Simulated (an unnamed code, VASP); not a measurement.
## TeRu4Rh: VASP beside the unnamed code

INCAR

```
PREC = Accurate
ENCUT = 600
EDIFF = 1E-6
ISMEAR = 0
SIGMA = 0.1
LREAL = F
LASPH = T
NELM = 80
ALGO = Fast
ISIF = 3
LWAVE = F
LCHARG = F
GGA = PE
IBRION = 2
NSW = 100
EDIFFG = -0.01
```

The input KPOINTS:

```
Automatic mesh
0
Gamma
  10 10 10
```

File POSCAR:

```
TeRu4Rh
1.0
    0.0000000000      3.6420264621      3.6420264621
    3.6420264621      0.0000000000      3.6420264621
    3.6420264621      3.6420264621      0.0000000000
Te Ru Rh
1 4 1
Direct
    0.2500000000      0.2500000000      0.2500000000
    0.1210214766      0.6263261745      0.6263261745
    0.6263261745      0.6263261745      0.6263261745
    0.6263261745      0.1210214766      0.6263261745
    0.6263261745      0.6263261745      0.1210214766
    0.0000000000      0.0000000000      0.0000000000
```

Input for the unnamed code:

```yaml
crystal:
  lattice:
    - [0.0, 3.6420264621, 3.6420264621]
    - [3.6420264621, 0.0, 3.6420264621]
    - [3.6420264621, 3.6420264621, 0.0]
  atoms:
    - { symbol: Te, position: [0.25, 0.25, 0.25] }
    - { symbol: Ru, position: [0.1210214766, 0.6263261745, 0.6263261745] }
    - { symbol: Ru, position: [0.6263261745, 0.6263261745, 0.6263261745] }
    - { symbol: Ru, position: [0.6263261745, 0.1210214766, 0.6263261745] }
    - { symbol: Ru, position: [0.6263261745, 0.6263261745, 0.1210214766] }
    - { symbol: Rh, position: [0.0, 0.0, 0.0] }
basis:
  ecutwfc: 420
kpoints:
  mp_grid: { grid: [10, 10, 10] }
hamiltonian:
  xc: pbe
scf:
  occupations: { method: gaussian, width: 0.1 }
output:
  forces: true
  stress: true
  eigenvalues: true
relax:
  adjacent_minimum: "off"
  f_tol: 0.01
  max_steps: 80
  cell: { stress_tol: 0.05 }
```

Alike in both runs: task relaxation of cell and atoms; functional PBE; k mesh 10 × 10 × 10; occupations gaussian, width 0.1 eV; no spin polarisation.

|  | VASP | unnamed code |
| --- | --- | --- |
| version | VASP 6.6.1 | unnamed code |
| potentials or method | VASP PAW PBE potentials, release 64 (Te, Ru_pv, Rh_pv) | scalar-relativistic, plane waves, PAW |
| plane-wave cutoff (eV) | 600 | 420 |
| valence electrons in the cell | 77 | 97 |

|  | VASP | unnamed code | unnamed code less VASP |
| --- | --- | --- | --- |
| gap on the k mesh at the Fermi level, each at its own relaxed structure (eV) | none | none | - |
| relaxed volume (Å³/atom) | 16.11 | 16.12 | +0.009 |
| relaxed length of the cell vector where the two differ most in proportion (Å) | 5.151 | 5.152 | +0.0010 |

A gap of «none» marks a metal or a gap that the smearing closes. VASP's potentials hold 77 valence electrons a cell and the unnamed code's 97, so a difference there can come from the potentials and not from the codes.

Neither program's run includes spin-orbit coupling.

Cost of the runs:

- unnamed code: 123 s of wall time on 1 thread of an Arm Neoverse V2, started by `dft run input.yaml --threads 1 --pin off --max-ram 2560MiB --backend cpu --events-out ev --progress --plain --runs-dir out`.

Each run was timed once on a shared host, so it is rough. The unnamed code's time covers its whole relaxation, of 5 steps. The unnamed code was a development build. These times show the scale of the cost.
